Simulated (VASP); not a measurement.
Crystal: SmO3.

```xyz
4
Lattice="0.0000 3.1035 3.1035 3.1035 0.0000 3.1035 3.1035 3.1035 0.0000" Properties=species:S:1:pos:R:3 pbc="T T T"
Sm    0.0000    0.0000    0.0000
O     1.5518    1.5518    1.5518
O     4.6553    4.6553    4.6553
O     3.1035    3.1035    3.1035
```

- Program: VASP 6.6.1
- Task: relaxation of cell and atoms
- Functional: PBE
- Potentials or basis: VASP PAW PBE potentials, release 64 (Sm, O)
- Cutoff: 600 eV
- k mesh: 6 × 6 × 6
- Occupations: gaussian, width 0.1 eV
- Spin: no spin polarisation

At the start: pressure -27.3 GPa; volume 14.95 Å³/atom.

**Question.** How do energy, volume and symmetry change on relaxing?

**Answer.** Over 3 steps the energy falls by 597.1 meV/atom and the volume is 10.14 Å³/atom (-32.2 %); space group Fm-3m (No. 225, to 0.05 Å).

Step by step:
```
step  energy change (eV)  largest force (eV/Å)  pressure (GPa)  volume (Å³)
   1              0.0000                0.0000          -27.35        59.79
   2             -2.3876                0.0000            1.12        40.32
   3             -2.3884                0.0000            0.23        40.56
```

Final structure:
```
Sm O
1.0
     0.00000    2.72710    2.72710
     2.72710    0.00000    2.72710
     2.72710    2.72710    0.00000
Sm O
1 3
Direct
  0.00000 0.00000 0.00000
  0.25000 0.25000 0.25000
  0.75000 0.75000 0.75000
  0.50000 0.50000 0.50000
```

Caveat: the electronic state changed during the relaxation; the volume moved by over 15 % at a fixed basis, so the end points are rough; the run has no spin polarisation; without U or exact exchange the f levels are misplaced, which can close gaps and shift moments and volumes.

Run time: the PBE cell relaxation behind this (4 atoms in its input) took 7.7 min on one MPI rank of Intel Xeon Platinum 8488C (Sapphire Rapids). Launch command: `mpirun -np 1 vasp_std > vasp.out`. The host was shared with other jobs, which can slow a run.
